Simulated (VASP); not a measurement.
# MgRh (R3m) in VASP: electric field gradients with LDA

Aim: the electric field gradients of MgRh with LDA.

All numbers are computed with VASP 6.6.1; they aren't measurements. Logs are shortened: lines on timing, memory, paths and dates and some standing lists are left out, and cuts for length are marked.

## Step 1: The cell of the first run

It takes space group R3m (No. 160, trigonal). The conventional cell has a = 4.383 Å, b = 4.383 Å, c = 5.368 Å, α = 90.00°, β = 90.00°, γ = 120.00°. Within 2.7 Å of Mg (site symmetry 3m) lie 4 Rh at 2.04 to 2.54 Å. Within 2.7 Å of Rh (site symmetry 3m) lie 4 Mg at 2.04 to 2.54 Å.

## Step 2: Electric field gradients, LDA (shortest bond scaled by 0.76)

The input, INCAR:

```
SYSTEM = MgRh
PREC = Accurate
ENCUT = 620
EDIFF = 1E-8
ISMEAR = -1
SIGMA = 0.05
LREAL = .False.
LASPH = .True.
NELM = 120
ALGO = Normal
ISIF = 2
LWAVE = .False.
LCHARG = .False.
GGA = CA
LEFG = .True.
NBANDS = 20
GGA_COMPAT = .False.
```

The input, KPOINTS:

```
Automatic mesh
0
Gamma
  10 10 10
  0 0 0
```

The input, POSCAR:

```
MgRh
1.0
    3.0992000000      0.0000000000      0.0000000000
    0.0000000000      3.0992000000      0.0000000000
    0.0000000000      0.0000000000      3.0992000000
Mg Rh
1 1
Direct
   -0.0600000000     -0.0600000000     -0.0600000000
    0.5600000000      0.5600000000      0.5600000000
```

Potentials or basis: VASP PAW LDA potentials, release 64 (Mg_sv, Rh_sv_GW).

Command:

```sh
$ cat potpaw_LDA.64/Mg_sv/POTCAR potpaw_LDA.64/Rh_sv_GW/POTCAR > POTCAR
$ mpirun -np 1 vasp_std > vasp.out
```

OUTCAR:

```text
SYSTEM = MgRh
   PREC = Accurate
   ENCUT = 620
   EDIFF = 1E-8
   ISMEAR = -1
   LREAL = .False.
   LASPH = .True.
   NELM = 120
   ISIF = 2
   GGA = CA

 ion  position               nearest neighbor table
   1  0.940  0.940  0.940-   2 2.04
   2  0.560  0.560  0.560-   1 2.04

  LATTYP: Found a simple cubic cell.
 ALAT       =     3.0992000000

  Lattice vectors:

 A1 = (   3.0992000000,   0.0000000000,   0.0000000000)
 A2 = (   0.0000000000,   3.0992000000,   0.0000000000)
 A3 = (   0.0000000000,   0.0000000000,   3.0992000000)

Analysis of symmetry for initial positions (statically):
=====================================================================
 Subroutine PRICEL returns:
 Original cell was already a primitive cell.

 Routine SETGRP: Setting up the symmetry group for a
 simple cubic supercell.

 Subroutine GETGRP returns: Found  6 space group operations
 (whereof  6 operations were pure point group operations)
 out of a pool of 48 trial point group operations.

The static configuration has the point symmetry C_3v.

Analysis of symmetry for dynamics (positions and initial velocities):
=====================================================================
 Subroutine PRICEL returns:
 Original cell was already a primitive cell.

 Routine SETGRP: Setting up the symmetry group for a
 simple cubic supercell.

 Subroutine GETGRP returns: Found  6 space group operations
 (whereof  6 operations were pure point group operations)
 out of a pool of 48 trial point group operations.

The dynamic configuration has the point symmetry C_3v.

 Subroutine INISYM returns: Found  6 space group operations
 (whereof  6 operations are pure point group operations),
 and found     1 'primitive' translations

----------------------------------------------------------------------------------------

                                     Primitive cell

  volume of cell :      29.7679

  direct lattice vectors                    reciprocal lattice vectors
     3.099200000  0.000000000  0.000000000     0.322663913  0.000000000  0.000000000
     0.000000000  3.099200000  0.000000000     0.000000000  0.322663913  0.000000000
     0.000000000  0.000000000  3.099200000     0.000000000  0.000000000  0.322663913

  length of vectors
     3.099200000  3.099200000  3.099200000     0.322663913  0.322663913  0.322663913

  position of ions in fractional coordinates (direct lattice)
     0.940000000  0.940000000  0.940000000
     0.560000000  0.560000000  0.560000000

  ion indices of the primitive-cell ions
   primitive index   ion index
                 1           1
                 2           2

----------------------------------------------------------------------------------------

 KPOINTS: Automatic mesh

Automatic generation of k-mesh.
 Grid dimensions read from file:
 generate k-points for:   10   10   10

 Generating k-lattice:

  Cartesian coordinates                     Fractional coordinates (reciprocal lattice)
     0.032266391  0.000000000  0.000000000     0.100000000  0.000000000  0.000000000
     0.000000000  0.032266391  0.000000000     0.000000000  0.100000000  0.000000000
     0.000000000  0.000000000  0.032266391     0.000000000  0.000000000  0.100000000

  Length of vectors
     0.032266391  0.032266391  0.032266391

  Shift w.r.t. Gamma in fractional coordinates (k-lattice)
     0.000000000  0.000000000  0.000000000

 Subroutine IBZKPT returns following result:
 ===========================================

 Found    116 irreducible k-points:

 Following reciprocal coordinates:
            Coordinates               Weight
  0.000000  0.000000  0.000000      1.000000
  0.100000  0.000000  0.000000      6.000000
  0.200000  0.000000  0.000000      6.000000
  0.300000  0.000000  0.000000      6.000000
  0.400000  0.000000  0.000000      6.000000
  0.500000  0.000000  0.000000      3.000000
[... 16 lines left out ...]
  0.300000  0.300000  0.000000      6.000000
 -0.300000  0.300000  0.000000      6.000000
 [... further k-points ...]
   k-points           NKPTS =    116   k-points in BZ     NKDIM =    116   number of bands    NBANDS=     20
   number of dos      NEDOS =    301   number of ions     NIONS =      2
   total plane-waves  NPLWV =  21952
   dimension x,y,z NGX =    28 NGY =   28 NGZ =   28
   dimension x,y,z NGXF=    56 NGYF=   56 NGZF=   56
   ions per type =               1   1
   NGX,Y,Z   is equivalent  to a cutoff of  15.02, 15.02, 15.02 a.u.
   NGXF,Y,Z  is equivalent  to a cutoff of  30.04, 30.04, 30.04 a.u.
 SYSTEM =  MgRh
   PREC   = accura    normal or accurate (medium, high low for compatibility)
   ISTART =      0    job   : 0-new  1-cont  2-samecut
   ICHARG =      2    charge: 1-file 2-atom 10-const
   ISPIN  =      1    spin polarized calculation?
   LNONCOLLINEAR =      F non collinear calculations
   LSORBIT =      F    spin-orbit coupling
   LASPH  =      T    aspherical Exc in radial PAW
   ENCUT  =  620.0 eV  45.57 Ry    6.75 a.u.   6.29  6.29  6.29*2*pi/ulx,y,z
   NELM   =    120;   NELMIN=  2; NELMDL= -5     # of ELM steps
   EDIFF  = 0.1E-07   stopping-criterion for ELM
   LREAL  =      F    real-space projection
   EDIFFG = 0.1E-06   stopping-criterion for IOM
   NSW    =      0    number of steps for IOM
   IBRION =     -1    ionic relax: 0-MD 1-quasi-New 2-CG
   NFREE  =      0    steps in history (QN), initial steepest desc. (CG)
   ISIF   =      2    stress and relaxation
   ISYM   =      2    0-nonsym 1-usesym 2-fastsym
   POTIM  = 0.5000    time-step for ionic-motion
   TEBEG  =    0.0;   TEEND  =   0.0 temperature during run
   PSTRESS=    0.0 pullay stress
   NELECT =      27.0000    total number of electrons
   NUPDOWN=      -1.0000    fix difference up-down
   EMIN   =  10.00;   EMAX   =-10.00  energy-range for DOS
   EFERMI =   0.00;   METHOD = LEGACY
   ISMEAR =    -1;   SIGMA  =   0.05  broadening in eV -4-tet -1-fermi 0-gaus
   EFERMI_NEDOS =   21; number of points for ismear=-14 and -15
   IALGO  =     38    algorithm
   IMIX   =      4    mixing-type and parameters
     AMIX     =   0.40;   BMIX     =  1.00
     AMIX_MAG =   1.60;   BMIX_MAG =  1.00
  volume/ion in A,a.u.               =      14.88       100.44
  Fermi-wavevector in a.u.,A,eV,Ry     =   1.584698  2.994645 34.167868  2.511267
  Thomas-Fermi vector in A             =   2.684276
   LORBIT       =      0    0 simple, 1 ext, 2 COOP (PROOUT), +10 PAW based schemes
   GGA     = CA    functional components
   LHFCALC =     F    Hartree Fock is set to
   AEXX    =    0.0000 exact exchange contribution
   IVDW    =     0    specifies the selected vdW correction
   LEPSILON=     F    determine dielectric tensor
   LRPA    =     F    only Hartree local field effects (RPA)
 non-spin polarized calculation
  energy-cutoff  :      620.00
  volume of cell :       29.77
 maximum number of plane-waves:      1064
 NGX is ok and might be reduce to    28
   NGX = 13   NGY = 13   NGZ = 13

 number of electron      26.9999987 magnetization

 Free energy of the ion-electron system (eV)
  ---------------------------------------------------
  ext. energy  EPLUGINS =         0.00000000
  ---------------------------------------------------
  free energy    TOTEN  =        -8.81763039 eV

  energy without entropy =       -8.80733224  energy(sigma->0) =       -8.81248131

 E-fermi :   5.7090     XC(G=0): -12.1301

 val. band max:        5.7062823270   @ k =  -0.4000   0.4000   0.4000
 cond. band min:       5.7110363547   @ k =   0.5000   0.4000   0.4000
 fundamental gap:      0.0047540277
 Fermi energy:         5.7090289416

 k-point     1 :       0.0000    0.0000    0.0000
  band No.  band energies     occupation
      1     -71.0261      2.00000
      2     -67.4991      2.00000
      3     -39.3456      2.00000
      4     -39.1323      2.00000
      5     -39.1323      2.00000
      6     -35.0216      2.00000
[... 12 lines left out ...]
     19      18.2149      0.00000
     20      20.5320      0.00000

 k-point     2 :       0.1000    0.0000    0.0000
  band No.  band energies     occupation
      1     -71.0254      2.00000
      2     -67.4991      2.00000
      3     -39.3481      2.00000
      4     -39.1383      2.00000
      5     -39.1315      2.00000
      6     -35.0227      2.00000
[... 498 lines left out ...]
 k-point    24 :      -0.3000    0.3000    0.0000
  band No.  band energies     occupation
      1     -71.0162      2.00000
      2     -67.4993      2.00000
      3     -39.3873      2.00000
      4     -39.1940      2.00000
      5     -39.1401      2.00000
      6     -35.0289      2.00000
[... 12 lines left out ...]
     19      19.7773      0.00000
     20      21.8778      0.00000

 [... further k-points ...]

------------------------ aborting loop because EDIFF is reached ----------------------------------------

  FORCE on cell =-STRESS in cart. coord.  units (eV):
  Direction    XX          YY          ZZ          XY          YZ          ZX
  --------------------------------------------------------------------------------------
  -------------------------------------------------------------------------------------
  Total        2.6928576      2.6928576      2.6928576      3.2420465      3.2420465      3.2420465
  in kB      144.9356301    144.9356301    144.9356301    174.4942063    174.4942063    174.4942063
  external PRESSURE =     144.9356301 kB  Pullay stress =       0.0000000 kB

 VOLUME and BASIS-vectors are now :
 -----------------------------------------------------------------------------
  energy-cutoff  :      620.00
  volume of cell :       29.77
      direct lattice vectors                 reciprocal lattice vectors
     3.099200000  0.000000000  0.000000000     0.322663913  0.000000000  0.000000000
     0.000000000  3.099200000  0.000000000     0.000000000  0.322663913  0.000000000
     0.000000000  0.000000000  3.099200000     0.000000000  0.000000000  0.322663913

 POSITION                                       TOTAL-FORCE (eV/Angst)
 -----------------------------------------------------------------------------------
      2.91325      2.91325      2.91325         3.911042      3.911042      3.911042
      1.73555      1.73555      1.73555        -3.911042     -3.911042     -3.911042
 -----------------------------------------------------------------------------------
    total drift:                                0.001914      0.001914      0.001913

  FREE ENERGIE OF THE ION-ELECTRON SYSTEM (eV)
  ---------------------------------------------------
  free  energy   TOTEN  =        -8.8176303879 eV

  energy  without entropy=       -8.8073322394  energy(sigma->0) =       -8.81248131

 Electric field gradients (V/A^2)
---------------------------------------------------------------------
 ion       V_xx      V_yy      V_zz      V_xy      V_xz      V_yz
---------------------------------------------------------------------
   1      -0.000     0.000    -0.000     2.919     2.919     2.919
   2      -0.000     0.000     0.000    17.753    17.753    17.753
---------------------------------------------------------------------

 Electric field gradients after diagonalization (V/A^2)
 (convention: |V_zz| > |V_xx| > |V_yy|)
----------------------------------------------------------------------
 ion       V_xx      V_yy      V_zz     asymmetry (V_yy - V_xx)/ V_zz
----------------------------------------------------------------------
   1      -2.919    -2.919     5.837       0.000
   2     -17.753   -17.753    35.506       0.000
----------------------------------------------------------------------

           NMR quadrupolar parameters

 Cq : quadrupolar parameter    Cq=e*Q*V_zz/h
 eta: asymmetry parameters     (V_yy - V_xx)/ V_zz
 Q  : nuclear electric quadrupole moment in mb (millibarn)
----------------------------------------------------------------------
 ion       Cq(MHz)       eta       Q (mb)
----------------------------------------------------------------------
   1       0.014       0.000       1.000
   2       0.086       0.000       1.000
----------------------------------------------------------------------
```

Run time: 44 s. Hardware: 1 thread of Intel Xeon 6975P-C (Granite Rapids), shared host; peak memory 0.23 GiB.

Results:

* Free energy: -8.8176 eV
* Pressure: 14.5 GPa
* Largest force: 6.774 eV/Å
* Band gap on the k mesh: zero (an odd number of electrons rules out a gap without spin polarisation)
* Largest electric field gradient by atom: Mg +5.8; Rh +35.5 V/Å²

Forces on the atoms (eV/Å):
```
Mg   3.911  3.911  3.911
Rh  -3.911 -3.911 -3.911
```

Stress tensor (GPa, compression positive):
```
14.49 17.45 17.45
17.45 14.49 17.45
17.45 17.45 14.49
```

Levels at points of the mesh, in eV from the Fermi level:
```tsv
k point	band 11	band 12	band 13	band 14	band 15	band 16	band 17	band 18
(0.00, 0.00, 0.00)	-3.07	-0.48	-0.16	-0.16	7.95	7.95	9.54	12.51
(0.50, 0.00, 0.00)	-2.36	-1.29	-1.27	-0.15	1.69	10.03	12.33	12.61
(0.50, 0.50, 0.00)	-1.19	-1.08	0.57	0.93	1.26	4.64	6.89	14.23
(0.50, 0.50, 0.50)	-2.85	0.64	0.64	4.59	4.59	4.74	6.54	9.33
```

Electric field gradients, principal values (V/Å²):
```
atom    least   middle  greatest (by size)
1 Mg   -2.919   -2.919               5.837
2 Rh  -17.753  -17.753              35.506
```

Caveat: the cell differs from its parent crystal (shortest bond scaled by 0.76); the cell stands under pressure; without QUAD_EFG the Cq values of the log hold for a quadrupole moment of 1 mb, not for the nuclei; forces of over 1 eV/Å act on the atoms, so gaps and moduli don't describe the material at rest.
